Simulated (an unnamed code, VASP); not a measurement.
# One calculation of AgO3, two programs

INCAR

```
SYSTEM = AgO3
PREC     = Accurate       ! precision mode
ENCUT    = 600            ! plane-wave cutoff, eV
EDIFF    = 1E-7           ! SCF threshold, eV
ISMEAR   = 0              ! smearing method
SIGMA    = 0.1            ! smearing width, eV
LREAL    = .False.        ! projectors in reciprocal space
LASPH    = .True.         ! aspherical terms in the spheres
NELM     = 100            ! most SCF steps
ALGO     = Normal         ! electronic algorithm
ISIF     = 3              ! what is computed and relaxed
LWAVE    = .False.        ! write WAVECAR
LCHARG   = .False.        ! write CHGCAR
GGA      = PE             ! functional
IBRION   = 2              ! ionic algorithm
NSW      = 90             ! ionic steps
EDIFFG   = -0.04          ! ionic threshold
```

KPOINTS

```
regular mesh
0
Gamma
  6 6 4
  0 0 0
```

File POSCAR:

```
AgO3
1.0
    4.9749001741      0.0000000000      0.0000000000
   -2.4874500870      4.3083899320      0.0000000000
    0.0000000000      0.0000000000      3.9931249786
Ag O
2 6
Direct
    0.3333333333      0.6666666667      0.2500000000
    0.6666666667      0.3333333333      0.7500000000
    0.8330000000      0.6660000000      0.2500000000
    0.1670000000      0.8330000000      0.7500000000
    0.3340000000      0.1670000000      0.2500000000
    0.1670000000      0.3340000000      0.7500000000
    0.8330000000      0.1670000000      0.2500000000
    0.6660000000      0.8330000000      0.7500000000
```

Input for the unnamed code:

```yaml
crystal:
  lattice:
    - [4.9749001741, 0.0, 0.0]
    - [-2.487450087, 4.308389932, 0.0]
    - [0.0, 0.0, 3.9931249786]
  atoms:
    - { symbol: Ag, position: [0.3333333333, 0.6666666667, 0.25] }
    - { symbol: Ag, position: [0.6666666667, 0.3333333333, 0.75] }
    - { symbol: O, position: [0.833, 0.666, 0.25] }
    - { symbol: O, position: [0.167, 0.833, 0.75] }
    - { symbol: O, position: [0.334, 0.167, 0.25] }
    - { symbol: O, position: [0.167, 0.334, 0.75] }
    - { symbol: O, position: [0.833, 0.167, 0.25] }
    - { symbol: O, position: [0.666, 0.833, 0.75] }
basis:
  ecutwfc: 420
kpoints:
  mp_grid: { grid: [6, 6, 4] }
hamiltonian:
  xc: pbe
scf:
  occupations: { method: gaussian, width: 0.1 }
  lower_state_search: "off"
output:
  forces: true
  stress: true
  eigenvalues: true
relax:
  adjacent_minimum: "off"
  f_tol: 0.04
  max_steps: 70
  cell: { stress_tol: 0.4 }
```

Alike in both runs: task relaxation of cell and atoms; functional PBE; k mesh 6 × 6 × 4; occupations gaussian, width 0.1 eV; no spin polarisation.

|  | VASP | unnamed code |
| --- | --- | --- |
| version | VASP 6.6.1 | unnamed code |
| potentials or method | VASP PAW PBE potentials, release 64 (Ag, O) | scalar-relativistic, plane waves, PAW |
| plane-wave cutoff (eV) | 600 | 420 |
| valence electrons in the cell | 58 | 74 |

|  | VASP | unnamed code | unnamed code less VASP |
| --- | --- | --- | --- |
| gap on the k mesh at the Fermi level, each at its own relaxed structure (eV) | none | none | - |
| relaxed volume (Å³/atom) | 11.48 | 12.97 | +1.488 |
| relaxed length of the cell vector where the two differ most in proportion (Å) | 5.115 | 6.520 | +1.4043 |

A gap of «none» marks a metal or a gap that the smearing closes. One of these differences is far larger than is usual between the two programs; its cause wasn't traced. VASP's potentials hold 58 valence electrons a cell and the unnamed code's 74, so a difference there can come from the potentials and not from the codes.

The k mesh is coarse, so the values compare programs but aren't converged.

How long it took:

|  | unnamed code | VASP |
| --- | --- | --- |
| wall time | 287 s | not given |
| run on | 1 thread | 1 core |
| processor | Intel Xeon Platinum 8259CL (Skylake/Cascade Lake) | virtual AMD Turin |
| launch command | `dft run input.yaml --threads 1 --pin off --max-ram 2560MiB --backend cpu --events-out ev --progress --plain --runs-dir out` | `mpirun -np 1 vasp_std > vasp.out` |

Each time is that of a single run on a host shared with other jobs, which can slow it. The unnamed code's time covers its whole relaxation, of 40 steps. The unnamed code was a development build. These times show the scale of the cost.
